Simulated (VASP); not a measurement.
## B6As: single point with PBE

B6As:

```
CELL_PARAMETERS angstrom
4.88956 0.00000 0.00000
-2.44478 4.23448 0.00000
0.00000 0.00000 3.51858
ATOMIC_POSITIONS crystal
B 0.38291 0.00000 0.00000
B 0.00000 0.38291 0.00000
B 0.61709 0.61709 0.00000
B 0.61709 0.00000 0.00000
B 0.00000 0.61709 0.00000
B 0.38291 0.38291 0.00000
As 0.00000 0.00000 0.00000
```

The cell was generated, and may not be a known phase.

- Program: VASP 6.6.1
- Task: single point
- Functional: PBE
- Potentials or basis: VASP PAW PBE potentials, release 64 (B, As)
- Cutoff: 500 eV
- k mesh: 6 × 6 × 6
- Occupations: gaussian, width 0.1 eV
- Spin: no spin polarisation
- Dipole correction: no
- Further INCAR settings: ALGO = Normal; EDIFF = 1e-06; NBANDS = 20

| Quantity | Value |
| --- | --- |
| Pressure | 98.3 GPa |
| Largest force | 30.365 eV/Å |
| Band gap on the k mesh | zero (an odd number of electrons rules out a gap without spin polarisation) |

Forces in eV/Å, atoms in the order of the input:
```
B   -30.365   0.000   0.000
B    15.182 -26.297   0.000
B    15.182  26.297   0.000
B    30.365   0.000   0.000
B   -15.182  26.297   0.000
B   -15.182 -26.297   0.000
As    0.000   0.000   0.000
```

Stress tensor (GPa, compression positive):
```
146.80   0.00   0.00
  0.00 146.80   0.00
  0.00   0.00   1.29
```

Levels at points of the mesh, in eV from the Fermi level:
```csv
k point,band 9,band 10,band 11,band 12,band 13,band 14
"(0.00, 0.00, 0.00)",0.22,0.22,1.51,1.51,3.15,3.76
"(0.50, 0.00, 0.00)",-2.37,-1.52,-1.06,0.81,2.05,3.48
"(0.00, 0.00, 0.50)",-0.11,-0.11,0.37,0.37,0.42,2.18
"(0.50, 0.00, 0.50)",-3.12,-2.11,-1.14,-0.87,-0.24,4.78
```

Run time: 33 s on 1 thread of Intel Xeon 8481C (shared host), peak memory 0.19 GiB.

Caveat: atoms lie so close that the PAW spheres overlap strongly, which falsifies energies and pressures; the stress differs along the axes, from 1 to 147 GPa; this functional lacks dispersion, which binds layers or chains, so the pressure and a relaxed spacing across them are unreliable; an odd number of electrons without spin polarisation forces a metal; a magnetic or distorted state may lie lower.
